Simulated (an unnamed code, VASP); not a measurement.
Two plane-wave programs on Al2Pt

Contents of POSCAR:

```
Al2Pt
1.0
    0.0000000000      2.9550000000      2.9550000000
    2.9550000000      0.0000000000      2.9550000000
    2.9550000000      2.9550000000      0.0000000000
Pt Al
1 2
Direct
    0.0000000000      0.0000000000      0.0000000000
    0.7500000000      0.7500000000      0.7500000000
    0.2500000000      0.2500000000      0.2500000000
```

Contents of INCAR.step1:

```
ALGO = Normal ; EDIFF = 1E-5
ENCUT = 520 ; GGA = PE
ISIF = 2 ; ISMEAR = -1
LASPH = T ; LREAL = F
LWAVE = T ; NBANDS = 15
NELM = 60 ; PREC = Accurate
SIGMA = 0.05
```

INCAR.step2

```
AEXX = 0.25 ; ALGO = Normal
EDIFF = 1E-6 ; ENCUT = 520
GGA = PE ; HFSCREEN = 0.3
ISIF = 2 ; ISMEAR = -1
ISTART = 1 ; LASPH = T
LCHARG = T ; LELF = T
LHFCALC = T ; LREAL = F
LVHAR = T ; LWAVE = F
NBANDS = 15 ; NELM = 60
PREC = Accurate ; PRECFOCK = Normal
SIGMA = 0.05
```

KPOINTS

```
k-points
0
Gamma
  4 4 4
```

input

```
crystal:
  lattice:
    - [0.0, 2.955, 2.955]
    - [2.955, 0.0, 2.955]
    - [2.955, 2.955, 0.0]
  atoms:
    - { symbol: Pt, position: [0.0, 0.0, 0.0] }
    - { symbol: Al, position: [0.75, 0.75, 0.75] }
    - { symbol: Al, position: [0.25, 0.25, 0.25] }
hamiltonian:
  xc: { exchange: pbe, correlation: pbe, exx: { coeff: 0.25, omega: 0.3 } }
  pseudopotentials: { kind: paw }
kpoints:
  mp_grid: { grid: [4, 4, 4] }
  band_path:
    path:
      - [[0.0, 0.0, 0.0], [0.5, 0.0, 0.5], [0.5, 0.25, 0.75], [0.375, 0.375, 0.75], [0.0, 0.0, 0.0], [0.5, 0.5, 0.5], [0.625, 0.25, 0.625], [0.5, 0.25, 0.75], [0.5, 0.5, 0.5], [0.375, 0.375, 0.75]]
      - [[0.625, 0.25, 0.625], [0.5, 0.0, 0.5]]
    npoints: 4
scf:
  occupations: { method: fermi_dirac, width: 0.05 }
  n_extra_bands: 7
output:
  forces: true
  stress: true
  eigenvalues: true
  fatbands: false
```

Alike in both runs: functional PBE-based screened hybrid with 25 % exact exchange with a share of 0.25 of exact exchange and HFSCREEN = 0.3; k mesh 4 × 4 × 4; occupations fermi-dirac, width 0.05 eV; no spin polarisation.

|  | VASP | unnamed code |
| --- | --- | --- |
| version | VASP 6.6.1 | unnamed code |
| potentials or method | VASP PAW PBE potentials, release 64 (Pt, Al) | unnamed-code PAW |
| plane-wave cutoff (eV) | 520 | 420 |
| valence electrons in the cell | 16 | 24 |
| task | single point | band structure |

|  | VASP | unnamed code | unnamed code less VASP |
| --- | --- | --- | --- |
| gap on the k mesh at the Fermi level (eV) | none | none | - |
| pressure (GPa) | 0.2 | 0.3 | +0.09 |

VASP's potentials were made for PBE, not for PBE-based screened hybrid with 25 % exact exchange. A gap of «none» marks a metal or a gap that the smearing closes. VASP's potentials hold 16 valence electrons a cell and the unnamed code's 24, so a difference there can come from the potentials and not from the codes.

The k mesh is coarse, so the values compare programs but aren't converged. Neither program's run includes spin-orbit coupling.

How long it took:

|  | VASP | unnamed code |
| --- | --- | --- |
| wall time | not given | 27 s |
| run on | 1 core | 2 threads |
| processor | Intel Xeon 6975P-C (Granite Rapids) | AMD EPYC 7R13 (Zen 3) |
| GPUs | none | 1 NVIDIA H100 GPU |
| launch command | `mpirun -np 1 vasp_std > vasp.out` | not recorded |

Each time is that of a single run on a shared host, so it is rough. A time includes anything else that the run computed. The unnamed code was a development build. These times show the scale of the cost.
